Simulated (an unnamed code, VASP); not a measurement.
# One calculation of AlN, two programs

```
Al N
1.0
    -1.63784    2.83682    0.00000
     0.00000    0.00000    4.10063
     4.91352    2.83682    0.00000
Al N
4 4
Direct
  0.56928 0.75000 0.31594
  0.00000 0.75000 0.66667
  0.00000 0.25000 0.33333
  0.50000 0.25000 0.83333
  0.50000 0.25000 0.16667
  0.00000 0.25000 0.66667
  0.00000 0.75000 0.33333
  0.50000 0.75000 0.83333
```

Alike in both runs: task single point; functional LDA; k mesh 8 × 6 × 4; occupations gaussian, width 0.05 eV; no spin polarisation.

```csv
,VASP,unnamed code
version,VASP 6.6.1,unnamed code
potentials or method,"VASP PAW LDA potentials, release 64 (Al, N), cutoff 520 eV","scalar-relativistic, plane waves, PAW"
valence electrons in the cell,32,32
```

VASP gave:

```
gap on the k mesh at the Fermi level (eV)                     : 2.02
least direct gap on the mesh (eV)                             : 2.02
pressure (GPa)                                                : 23.1
traceless stress, the component that is largest in VASP (GPa) : 33.13
rms of the force components (eV/Å)                            : 6.237
```

Which values does the unnamed code return?

gap on the k mesh at the Fermi level (eV): 2.02; least direct gap on the mesh (eV): 2.02; pressure (GPa): 22.1; traceless stress, the component that is largest in VASP (GPa): 32.42; rms of the force components (eV/Å): 6.176.

LDA's correlation is that of Perdew and Zunger in VASP and of Perdew and Wang (1992) in the unnamed code. Atom by atom the forces differ by 0.064 eV/Å (rms over components).

Run times:

- unnamed code: 18 s of wall time on 2 threads of an Arm Neoverse N1, started by `dft run input.yaml --threads 2 --pin off --max-ram 4096MiB --backend cpu --events-out ev --progress --plain --runs-dir out`.

Each run was timed once on a shared host, so it is rough. A run may also have computed things that aren't shown. The unnamed code was a development build.
